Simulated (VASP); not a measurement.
# PtSe2 (P-3m1) in VASP: single point with PBEsol

Aim: the single point of PtSe2 with PBEsol.

Everything below comes from runs of VASP 6.6.1. Logs are shortened: lines on timing, memory, paths and dates and some standing lists are left out, and cuts for length are marked.

## 1. The cell of the first run

The structure is trigonal, space group P-3m1 (No. 164). The conventional cell has a = 3.760 Å, b = 3.760 Å, c = 4.864 Å, α = 90.00°, β = 90.00°, γ = 120.00°. Within 3.3 Å of Pt (site symmetry -3m) lie 6 Se at 2.51 Å. Se (site symmetry 3m) has 3 Pt at 2.51 Å and 6 Se at 3.18 to 3.34 Å within 3.4 Å.

## 2. Single point, PBEsol

File INCAR:

```
SYSTEM = PtSe2
PREC = Accurate ; ENCUT = 500
EDIFF = 1E-6 ; ISMEAR = 0
SIGMA = 0.1 ; LREAL = .False.
LASPH = .True. ; NELM = 120
ALGO = Normal ; ISIF = 2
LWAVE = .False. ; LCHARG = .False.
GGA = PS ; NBANDS = 18
GGA_COMPAT = .False.
```

File KPOINTS:

```
Automatic mesh
0
Gamma
  21 21 14
  0 0 0
```

File POSCAR:

```
PtSe2
1.0
    3.7602794068     -0.0000000029      0.0000000000
   -1.8801397008      3.2564974930      0.0000000000
    0.0000000000      0.0000000000      4.8639748684
Pt Se
1 2
Direct
    0.0000000000      0.0000000000      0.0000000000
    0.6666666667      0.3333333333      0.7393362661
    0.3333333333      0.6666666667      0.2606637339
```

Potentials or basis: VASP PAW PBE potentials, release 64 (Pt, Se).

On the command line:

```console
$ cat potpaw_PBE.64/Pt/POTCAR potpaw_PBE.64/Se/POTCAR > POTCAR
$ mpirun -np 1 vasp_std > vasp.out
```

OUTCAR:

```text
SYSTEM = PtSe2
   PREC = Accurate
   ENCUT = 500
   EDIFF = 1E-6
   ISMEAR = 0
   LREAL = .False.
   LASPH = .True.
   NELM = 120
   ISIF = 2
   GGA = PS

 ion  position               nearest neighbor table
   1  0.000  0.000  0.000-   2 2.51   3 2.51   3 2.51   2 2.51   2 2.51   3 2.51
   2  0.667  0.333  0.739-   1 2.51   1 2.51   1 2.51
   3  0.333  0.667  0.261-   1 2.51   1 2.51   1 2.51

  LATTYP: Found a hexagonal cell.
 ALAT       =     3.7602794068
 C/A-ratio  =     1.2935142159

  Lattice vectors:

 A1 = (   3.7602794068,  -0.0000000029,   0.0000000000)
 A2 = (  -1.8801397008,   3.2564974930,   0.0000000000)
 A3 = (   0.0000000000,   0.0000000000,   4.8639748684)

Analysis of symmetry for initial positions (statically):
=====================================================================
 Subroutine PRICEL returns:
 Original cell was already a primitive cell.

 Routine SETGRP: Setting up the symmetry group for a
 hexagonal supercell.

 Subroutine GETGRP returns: Found 12 space group operations
 (whereof 12 operations were pure point group operations)
 out of a pool of 24 trial point group operations.

The static configuration has the point symmetry D_3d.

Analysis of symmetry for dynamics (positions and initial velocities):
=====================================================================
 Subroutine PRICEL returns:
 Original cell was already a primitive cell.

 Routine SETGRP: Setting up the symmetry group for a
 hexagonal supercell.

 Subroutine GETGRP returns: Found 12 space group operations
 (whereof 12 operations were pure point group operations)
 out of a pool of 24 trial point group operations.

The dynamic configuration has the point symmetry D_3d.

 Subroutine INISYM returns: Found 12 space group operations
 (whereof 12 operations are pure point group operations),
 and found     1 'primitive' translations

----------------------------------------------------------------------------------------

                                     Primitive cell

  volume of cell :      59.5610

  direct lattice vectors                    reciprocal lattice vectors
     3.760279407 -0.000000003  0.000000000     0.265937685  0.153539194  0.000000000
    -1.880139701  3.256497493  0.000000000     0.000000000  0.307078388  0.000000000
     0.000000000  0.000000000  4.863974868     0.000000000  0.000000000  0.205593168

  length of vectors
     3.760279407  3.760279407  4.863974868     0.307078388  0.307078388  0.205593168

  position of ions in fractional coordinates (direct lattice)
     0.000000000  0.000000000  0.000000000
     0.666666667  0.333333333  0.739336266
     0.333333333  0.666666667  0.260663734

  ion indices of the primitive-cell ions
   primitive index   ion index
                 1           1
                 2           2
                 3           3

----------------------------------------------------------------------------------------

 KPOINTS: Automatic mesh

Automatic generation of k-mesh.
 Grid dimensions read from file:
 generate k-points for:   21   21   14

 Generating k-lattice:

  Cartesian coordinates                     Fractional coordinates (reciprocal lattice)
     0.012663699  0.007311390  0.000000000     0.047619048  0.000000000  0.000000000
     0.000000000  0.014622780  0.000000000     0.000000000  0.047619048  0.000000000
     0.000000000  0.000000000  0.014685226     0.000000000  0.000000000  0.071428571

  Length of vectors
     0.014622780  0.014622780  0.014685226

  Shift w.r.t. Gamma in fractional coordinates (k-lattice)
     0.000000000  0.000000000  0.000000000

 Subroutine IBZKPT returns following result:
 ===========================================

 Found    606 irreducible k-points:

 Following reciprocal coordinates:
            Coordinates               Weight
  0.000000  0.000000  0.000000      1.000000
  0.047619  0.000000  0.000000      6.000000
  0.095238  0.000000  0.000000      6.000000
  0.142857  0.000000  0.000000      6.000000
  0.190476  0.000000  0.000000      6.000000
  0.238095 -0.000000  0.000000      6.000000
[... 16 lines left out ...]
  0.142857  0.095238  0.000000     12.000000
  0.190476  0.095238  0.000000     12.000000
 [... further k-points ...]
   k-points           NKPTS =    606   k-points in BZ     NKDIM =    606   number of bands    NBANDS=     18
   number of dos      NEDOS =    301   number of ions     NIONS =      3
   total plane-waves  NPLWV =  28224
   dimension x,y,z NGX =    28 NGY =   28 NGZ =   36
   dimension x,y,z NGXF=    56 NGYF=   56 NGZF=   72
   ions per type =               1   2
   NGX,Y,Z   is equivalent  to a cutoff of  12.38, 12.38, 12.30 a.u.
   NGXF,Y,Z  is equivalent  to a cutoff of  24.76, 24.76, 24.61 a.u.
 SYSTEM =  PtSe2
   PREC   = accura    normal or accurate (medium, high low for compatibility)
   ISTART =      0    job   : 0-new  1-cont  2-samecut
   ICHARG =      2    charge: 1-file 2-atom 10-const
   ISPIN  =      1    spin polarized calculation?
   LNONCOLLINEAR =      F non collinear calculations
   LSORBIT =      F    spin-orbit coupling
   LASPH  =      T    aspherical Exc in radial PAW
   ENCUT  =  500.0 eV  36.75 Ry    6.06 a.u.   6.86  6.86  8.87*2*pi/ulx,y,z
   NELM   =    120;   NELMIN=  2; NELMDL= -5     # of ELM steps
   EDIFF  = 0.1E-05   stopping-criterion for ELM
   LREAL  =      F    real-space projection
[... 7 lines left out ...]
   TEBEG  =    0.0;   TEEND  =   0.0 temperature during run
   PSTRESS=    0.0 pullay stress
   NELECT =      22.0000    total number of electrons
   NUPDOWN=      -1.0000    fix difference up-down
   EMIN   =  10.00;   EMAX   =-10.00  energy-range for DOS
   EFERMI =   0.00;   METHOD = LEGACY
   ISMEAR =     0;   SIGMA  =   0.10  broadening in eV -4-tet -1-fermi 0-gaus
   EFERMI_NEDOS =   21; number of points for ismear=-14 and -15
   IALGO  =     38    algorithm
   IMIX   =      4    mixing-type and parameters
     AMIX     =   0.40;   BMIX     =  1.00
     AMIX_MAG =   1.60;   BMIX_MAG =  1.00
  volume/ion in A,a.u.               =      19.85       133.98
  Fermi-wavevector in a.u.,A,eV,Ry     =   1.174614  2.219698 18.772188  1.379717
  Thomas-Fermi vector in A             =   2.311008
   LORBIT       =      0    0 simple, 1 ext, 2 COOP (PROOUT), +10 PAW based schemes
   GGA     = PS    functional components
   LHFCALC =     F    Hartree Fock is set to
   AEXX    =    0.0000 exact exchange contribution
   IVDW    =     0    specifies the selected vdW correction
   LEPSILON=     F    determine dielectric tensor
   LRPA    =     F    only Hartree local field effects (RPA)
 non-spin polarized calculation
 Gauss-broadening in eV      SIGMA  =   0.10
  energy-cutoff  :      500.00
  volume of cell :       59.56
 maximum number of plane-waves:      1529
   NGX = 13   NGY = 13   NGZ = 17

 number of electron      21.9999997 magnetization

 Free energy of the ion-electron system (eV)
  ---------------------------------------------------
  ext. energy  EPLUGINS =         0.00000000
  ---------------------------------------------------
  free energy    TOTEN  =       -15.90739020 eV

  energy without entropy =      -15.90319775  energy(sigma->0) =      -15.90529398

 E-fermi :   6.5651     XC(G=0): -10.9589

 val. band max:        6.5602785283   @ k =  -0.0476   0.1905   0.1429
 cond. band min:       6.5657457627   @ k =  -0.2857  -0.3810   0.0714
 fundamental gap:      0.0054672344
 Fermi energy:         6.5650709893

 k-point     1 :       0.0000    0.0000    0.0000
  band No.  band energies     occupation
      1      -9.1536      2.00000
      2      -6.0779      2.00000
      3      -0.6168      2.00000
      4       0.2153      2.00000
      5       0.2153      2.00000
      6       2.7020      2.00000
[... 10 lines left out ...]
     17      13.7625      0.00000
     18      18.2156      0.00000

 k-point     2 :       0.0476    0.0000    0.0000
  band No.  band energies     occupation
      1      -9.1286      2.00000
      2      -6.0923      2.00000
      3      -0.5859      2.00000
      4       0.2319      2.00000
      5       0.2387      2.00000
      6       2.6699      2.00000
[... 10 lines left out ...]
     17      13.8424      0.00000
     18      17.7760      0.00000

 k-point     3 :       0.0952    0.0000    0.0000
  band No.  band energies     occupation
      1      -9.0540      2.00000
      2      -6.1344      2.00000
      3      -0.4943      2.00000
      4       0.2805      2.00000
      5       0.3078      2.00000
      6       2.5638      2.00000
[... 10 lines left out ...]
     17      14.0699      0.00000
     18      16.8195      0.00000

 k-point     4 :       0.1429    0.0000    0.0000
  band No.  band energies     occupation
      1      -8.9324      2.00000
      2      -6.2010      2.00000
      3      -0.3461      2.00000
      4       0.3580      2.00000
      5       0.4193      2.00000
      6       2.3518      2.00000
[... 10 lines left out ...]
     17      14.4023      0.00000
     18      15.9897      0.00000

 k-point     5 :       0.1905    0.0000    0.0000
  band No.  band energies     occupation
      1      -8.7677      2.00000
      2      -6.2876      2.00000
      3      -0.1496      2.00000
      4       0.4586      2.00000
      5       0.5667      2.00000
      6       2.0012      2.00000
[... 10 lines left out ...]
     17      14.7268      0.00000
     18      15.3371      0.00000

 k-point     6 :       0.2381   -0.0000    0.0000
  band No.  band energies     occupation
      1      -8.5657      2.00000
      2      -6.3899      2.00000
      3       0.0769      2.00000
      4       0.5735      2.00000
      5       0.7282      2.00000
      6       1.5668      2.00000
[... 10 lines left out ...]
     17      14.7970      0.00000
     18      14.8956      0.00000

 k-point     7 :       0.2857   -0.0000    0.0000
  band No.  band energies     occupation
      1      -8.3345      2.00000
      2      -6.5046      2.00000
      3       0.2676      2.00000
      4       0.6902      2.00000
      5       0.7812      2.00000
      6       1.3089      2.00000
[... 10 lines left out ...]
     17      14.5740      0.00000
     18      14.7690      0.00000

 k-point     8 :       0.3333    0.0000    0.0000
  band No.  band energies     occupation
      1      -8.0848      2.00000
      2      -6.6303      2.00000
      3       0.1482      2.00000
      4       0.7940      2.00000
      5       0.8085      2.00000
      6       1.4776      2.00000
[... 10 lines left out ...]
     17      14.2823      0.00000
     18      15.1923      0.00000
[... 229 lines left out ...]
     17      14.3873      0.00000
     18      16.1630      0.00000

 k-point    20 :       0.4286    0.0476    0.0000
  band No.  band energies     occupation
      1      -7.4659      2.00000
      2      -6.9957      2.00000
      3      -0.5637      2.00000
      4       0.8998      2.00000
      5       1.3102      2.00000
      6       2.3102      2.00000
[... 10 lines left out ...]
     17      14.2838      0.00000
     18      16.9444      0.00000

 k-point    21 :       0.4762    0.0476    0.0000
  band No.  band energies     occupation
      1      -7.3302      2.00000
      2      -7.1044      2.00000
      3      -0.6427      2.00000
      4       0.9134      2.00000
      5       1.3666      2.00000
      6       2.5677      2.00000
[... 10 lines left out ...]
     17      14.2500      0.00000
     18      17.5502      0.00000

 k-point    22 :       0.0952    0.0952    0.0000
  band No.  band energies     occupation
      1      -8.8610      2.00000
      2      -6.2385      2.00000
      3      -0.2605      2.00000
      4       0.4074      2.00000
      5       0.4781      2.00000
      6       2.3374      2.00000
[... 10 lines left out ...]
     17      14.7155      0.00000
     18      15.5314      0.00000

 k-point    23 :       0.1429    0.0952    0.0000
  band No.  band energies     occupation
      1      -8.6991      2.00000
      2      -6.3212      2.00000
      3      -0.0709      2.00000
      4       0.5108      2.00000
      5       0.6130      2.00000
      6       1.9868      2.00000
[... 10 lines left out ...]
     17      14.9298      0.00000
     18      15.1484      0.00000

 k-point    24 :       0.1905    0.0952    0.0000
  band No.  band energies     occupation
      1      -8.5009      2.00000
      2      -6.4184      2.00000
      3       0.1457      2.00000
      4       0.6234      2.00000
      5       0.7640      2.00000
      6       1.5431      2.00000
[... 10 lines left out ...]
     17      14.5037      0.00000
     18      15.4159      0.00000

 [... further k-points ...]

------------------------ aborting loop because EDIFF is reached ----------------------------------------

  FORCE on cell =-STRESS in cart. coord.  units (eV):
  Direction    XX          YY          ZZ          XY          YZ          ZX
  --------------------------------------------------------------------------------------
  -------------------------------------------------------------------------------------
  Total        0.0425753      0.0425753      0.0210958      0.0000000      0.0000000      0.0000000
  in kB        1.1452642      1.1452642      0.5674709      0.0000000      0.0000000      0.0000000
  external PRESSURE =       0.9526664 kB  Pullay stress =       0.0000000 kB

 VOLUME and BASIS-vectors are now :
 -----------------------------------------------------------------------------
  energy-cutoff  :      500.00
  volume of cell :       59.56
      direct lattice vectors                 reciprocal lattice vectors
     3.760279407 -0.000000003  0.000000000     0.265937685  0.153539194  0.000000000
    -1.880139701  3.256497493  0.000000000     0.000000000  0.307078388  0.000000000
     0.000000000  0.000000000  4.863974868     0.000000000  0.000000000  0.205593168

 POSITION                                       TOTAL-FORCE (eV/Angst)
 -----------------------------------------------------------------------------------
      0.00000      0.00000      0.00000        -0.000000     -0.000000      0.000000
      1.88014      1.08550      3.59611        -0.000000      0.000000     -0.013030
      0.00000      2.17100      1.26786         0.000000     -0.000000      0.013030
 -----------------------------------------------------------------------------------
    total drift:                                0.000000     -0.000000      0.000000

  FREE ENERGIE OF THE ION-ELECTRON SYSTEM (eV)
  ---------------------------------------------------
  free  energy   TOTEN  =       -15.9073901983 eV

  energy  without entropy=      -15.9031977533  energy(sigma->0) =      -15.90529398
```

It took 10 min on 1 thread of Oxide Virtual Turin-like, shared host; peak memory 0.63 GiB.

Results:

```yaml
Free_energy: -15.9074 eV
Pressure: 0.1 GPa
Largest_force: 0.013 eV/Å
Band_gap_on_the_k_mesh: zero (bands 11 and 12 overlap by 0.86 eV)
```

Forces on the atoms (eV/Å):
```
Pt   0.000  0.000  0.000
Se   0.000  0.000 -0.013
Se   0.000  0.000  0.013
```

Levels at points of the mesh, in eV from the Fermi level:
| k point | band 7 | band 8 | band 9 | band 10 | band 11 | band 12 | band 13 | band 14 | band 15 | band 16 |
| --- | --- | --- | --- | --- | --- | --- | --- | --- | --- | --- |
| (0.00, 0.00, 0.00) | -3.86 | -2.48 | -1.03 | -1.03 | 0.74 | 1.19 | 1.19 | 3.27 | 4.05 | 7.20 |
| (0.00, 0.00, 0.50) | -3.91 | -2.94 | -1.69 | -1.65 | -1.65 | 2.35 | 2.35 | 4.86 | 6.42 | 6.54 |

Caveat: the PAW data sets were made with another functional, which shifts forces and pressure a little; spin-orbit coupling is left out, which moves the levels of the heavy elements.
